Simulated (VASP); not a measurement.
Si5H32C3: relaxation of the atoms with PBE+D3(BJ)

The system is Si5H32C3.

```xyz
40
Lattice="8.6579 0.0000 0.0000 0.0000 8.6579 0.0000 0.0000 0.0000 8.6579" Properties=species:S:1:pos:R:3 pbc="T T T"
C     3.4952    0.2678    0.4238
C     7.0347    6.5805    5.3448
C     5.8158    2.3057    0.2075
H     2.6467    0.6939   -0.1109
H     4.2018   -0.1519   -0.2916
H     3.1455   -0.5181    1.0927
H     3.9868    1.0474    1.0052
H     6.7169    6.9858    4.3845
H     7.1439    7.3922    6.0635
H     7.9901    6.0701    5.2253
H     6.2880    5.8737    5.7058
H     6.3911    3.0755    0.7211
H     4.7640    2.3982    0.4766
H     6.1810    1.3222    0.5020
H     5.9272    2.4270   -0.8697
H     4.8757    3.2690    4.4578
H     6.5968    1.5656    4.4599
H     4.4455    1.1119    3.4450
H     5.9795    2.6605    2.3902
H     7.9997    6.8407    0.9762
H     6.9357    5.8504    2.9129
H     6.3737    5.0691    0.6909
H     8.5489    4.5758    1.6336
H     4.1357    6.3065    1.4985
H     4.3398    6.1844    3.9083
H     2.4365    5.1760    2.8017
H     4.6361    4.1912    2.5656
H     1.9358    2.3973    2.7514
H     1.3282    1.3112    0.6742
H     1.9545   -0.0193    2.5981
H    -0.1501    1.1783    2.5875
H     1.2483    4.4229    8.4283
H     2.8673    3.6156   10.0379
H     2.4930    2.3946    7.9805
H     3.6148    4.5399    7.9283
Si    5.4744    2.1517    3.6882
Si    7.4645    5.5840    1.5534
Si    3.8870    5.4645    2.6935
Si    1.2671    1.2168    2.1528
Si    2.5558    3.7433    8.5937
```

* Program: VASP 6.6.1
* Task: relaxation of the atoms
* Functional: PBE
* Dispersion: D3(BJ)
* Potentials or basis: VASP PAW PBE potentials, release 64 (C, H, Si)
* Cutoff: 520 eV
* k mesh: 1 × 1 × 1
* Occupations: fermi-dirac, width 0.02 eV
* Spin: no spin polarisation
* Dipole correction: no
* Further INCAR settings: LREAL = Auto; ALGO = Normal; EDIFF = 1e-07; IBRION = 2; EDIFFG = -0.3; NSW = 35

```
Energy gained by relaxing    : 34.8 meV/atom
Ionic steps                  : 23
Pressure after relaxing      : 0.5 GPa
Largest force after relaxing : 0.278 eV/Å
Band gap on the k mesh       : 6.37 eV
Dispersion energy per atom   : -0.037 eV
```

Forces in eV/Å, atoms in the order of the input:
```
C   -0.201  0.181  0.063
C    0.016 -0.105  0.003
C   -0.054 -0.139  0.121
H    0.037  0.048 -0.169
H    0.017 -0.043 -0.068
H   -0.025  0.005 -0.072
H    0.033 -0.051  0.001
H   -0.037  0.110 -0.063
H    0.036  0.103  0.159
H    0.026 -0.004  0.038
H   -0.001 -0.023  0.036
H    0.188  0.044 -0.032
H   -0.040 -0.009  0.000
H    0.022  0.044 -0.124
H    0.050 -0.055 -0.085
H   -0.044  0.098  0.064
H    0.078 -0.074  0.096
H   -0.178 -0.164 -0.126
H    0.007 -0.001  0.094
H    0.026 -0.009  0.066
H    0.029  0.020 -0.165
H    0.113  0.089  0.067
H   -0.097  0.048 -0.030
H    0.029 -0.077  0.010
H    0.025 -0.043  0.001
H    0.060 -0.048 -0.001
H   -0.122  0.077  0.162
H    0.019  0.129  0.025
H    0.020 -0.010 -0.081
H    0.052 -0.133 -0.056
H   -0.032  0.010 -0.001
H   -0.179  0.082 -0.044
H    0.015 -0.072  0.111
H   -0.001 -0.056 -0.062
H    0.142  0.084 -0.074
Si   0.136  0.096  0.106
Si  -0.025 -0.012 -0.023
Si  -0.035 -0.095  0.137
Si  -0.078 -0.076  0.133
Si  -0.024  0.032 -0.215
```

Stress tensor (GPa, compression positive):
```
 0.37  0.01  0.06
 0.01  0.51 -0.05
 0.06 -0.05  0.52
```

The path:
```tsv
step	energy change (eV)	largest force (eV/Å)	pressure (GPa)
1	0.0000	0.7459	1.61
2	-0.1412	0.7556	1.44
3	-0.1635	1.5447	1.36
4	-0.2201	1.2691	1.30
5	-0.3526	0.7717	1.14
6	-0.4593	1.0750	0.85
7	-0.5762	0.6755	0.77
8	-0.6816	0.7705	0.64
9	-0.7697	0.5878	0.70
10	-0.8755	1.3959	0.88
11	-0.9309	1.1030	0.85
12	-1.0404	0.7490	0.78
13	-1.0060	1.7638	0.65
14	-1.0669	0.9720	0.72
15	-1.1296	0.5693	0.58
16	-1.1921	0.5897	0.25
17	-1.2285	0.4134	0.25
18	-1.2468	1.1521	0.25
19	-1.2759	0.9583	0.29
20	-1.3371	0.4834	0.40
21	-1.3442	0.8970	0.59
22	-1.3599	0.6251	0.51
23	-1.3927	0.2777	0.47
```

Final structure:
```xyz
40
Lattice="8.6579 0.0000 0.0000 0.0000 8.6579 0.0000 0.0000 0.0000 8.6579" Properties=species:S:1:pos:R:3 pbc="T T T"
C     3.6078    8.6147    0.2701
C     7.0465    6.6360    5.4584
C     6.0082    2.3540    8.6186
H     2.8484    0.3635    8.2555
H     4.5082    8.3324    8.3766
H     3.1907    7.7491    0.7843
H     3.8590    0.7217    1.0138
H     6.7153    7.1171    4.5380
H     7.1704    7.3893    6.2364
H     8.0000    6.1292    5.2721
H     6.2941    5.9024    5.7678
H     6.7085    3.0815    0.3649
H     5.0094    2.6157    0.3202
H     6.2613    1.3549    0.3354
H     6.0222    2.3826    7.5283
H     4.9056    3.0719    4.8634
H     6.5804    1.3379    4.7636
H     4.5065    1.0846    3.5664
H     6.1541    2.6959    2.7986
H     8.1465    6.8872    0.9999
H     6.8661    5.8339    2.8118
H     6.4478    5.2308    0.4873
H     8.5227    4.5501    1.6016
H     4.0027    6.3823    1.5549
H     4.3519    6.3353    3.9508
H     2.3559    5.3390    3.0086
H     4.5490    4.3001    2.5684
H     1.7204    2.3492    3.0011
H     0.8526    1.4177    0.9245
H     1.6349    8.6226    2.7405
H     8.2361    1.1925    2.9636
H     1.2543    4.5680    8.2404
H     2.8630    3.5570    1.0605
H     2.4784    2.6021    7.5223
H     3.6028    4.7437    7.7467
Si    5.5379    2.0532    3.9892
Si    7.4967    5.6288    1.4742
Si    3.8140    5.5793    2.7834
Si    0.9488    1.2348    2.3950
Si    2.5518    3.8615    8.3056
```

Levels at points of the mesh, in eV from the valence-band top:
| k point | band 29 | band 30 | band 31 | band 32 | band 33 | band 34 | band 35 | band 36 |
| --- | --- | --- | --- | --- | --- | --- | --- | --- |
| (0.00, 0.00, 0.00) | -0.26 | -0.20 | -0.18 | 0.00 | 6.37 | 6.90 | 7.04 | 7.21 |

It took 16 min on 1 thread of AMD EPYC 7R13 Processor (Zen 3), on a shared host, peak memory 0.59 GiB.

Caveat: the k points lie up to 0.73 Å⁻¹ apart; the relaxation stopped at a loose force limit of 0.3 eV/Å, so its end isn't a converged minimum.
